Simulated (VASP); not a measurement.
Wanted: the native input for a VASP 6.6.1 run.

```
Task                   : relaxation of cell and atoms
Functional             : PBE
Potentials or basis    : VASP PAW PBE potentials, release 64 (Na_pv, B, I)
Cutoff                 : 600 eV
k mesh                 : 4 × 4 × 4
Occupations            : gaussian, width 0.1 eV
Spin                   : no spin polarisation
Dipole correction      : no
Further INCAR settings : ALGO = Normal; EDIFF = 1e-06; IBRION = 2; EDIFFG = -0.04; NSW = 90; ISIF = 3
```

The structure of Na4BI lies in POSCAR:

```
Na4BI
1.0
   -3.3404758500      3.3760448000      3.5416319400
    3.3404758500     -3.3760448000      3.5416319400
    3.3404758500      3.3760448000     -3.5416319400
Na B I
4 1 1
Direct
    0.4962757400      0.1967492200      0.2995265200
    0.1027773000      0.8032507800      0.2995265200
    0.8972227000      0.1967492200      0.7004734800
    0.5037242600      0.8032507800      0.7004734800
    0.0000000000      0.0000000000      0.0000000000
    0.5000000000      0.5000000000      0.0000000000
```

The cell was generated, and may not be a known phase.

These files were run (other wordings do the same):

INCAR

```
SYSTEM = Na4BI
PREC     = Accurate       ! precision mode
ENCUT    = 600            ! plane-wave cutoff, eV
EDIFF    = 1E-6           ! SCF threshold, eV
ISMEAR   = 0              ! smearing method
SIGMA    = 0.1            ! smearing width, eV
LREAL    = .False.        ! projectors in reciprocal space
LASPH    = .True.         ! aspherical terms in the spheres
NELM     = 60             ! most SCF steps
ALGO     = Normal         ! electronic algorithm
ISIF     = 3              ! what is computed and relaxed
LWAVE    = .False.        ! write WAVECAR
LCHARG   = .False.        ! write CHGCAR
GGA      = PE             ! functional
IBRION   = 2              ! ionic algorithm
NSW      = 90             ! ionic steps
EDIFFG   = -0.04          ! ionic threshold
```

KPOINTS

```
Automatic mesh
0
Gamma
  4 4 4
  0 0 0
```

Potentials or basis: VASP PAW PBE potentials, release 64 (Na_pv, B, I).

The run is started by

```bash
$ cat potpaw_PBE.64/Na_pv/POTCAR potpaw_PBE.64/B/POTCAR potpaw_PBE.64/I/POTCAR > POTCAR
$ mpirun -np 1 vasp_std > vasp.out
```

Results of the run:

| Item | Value |
| --- | --- |
| Relaxed volume | 27.68 Å³/atom |
| Relaxed cell | a = 6.942 Å, b = 6.942 Å, c = 6.942 Å, α = 145.33°, β = 73.69°, γ = 117.28° |
| Space group after relaxing (to 0.1 Å) | Immm (No. 71) |
| Energy gained by relaxing | 278.7 meV/atom |
| Ionic steps | 39 |
| Pressure after relaxing | -0.1 GPa |
| Largest force after relaxing | 0.036 eV/Å |
| Band gap on the k mesh | zero (bands 19 and 20 overlap by 0.99 eV) |

Caveat: a cell axis changed by over 15 % at a fixed basis, so the end point is rough; spin-orbit coupling is left out, which moves the levels of the heavy elements.

Run time: 42 min on 1 thread of Oxide Virtual Turin-like Processor, on a shared host, peak memory 0.36 GiB.
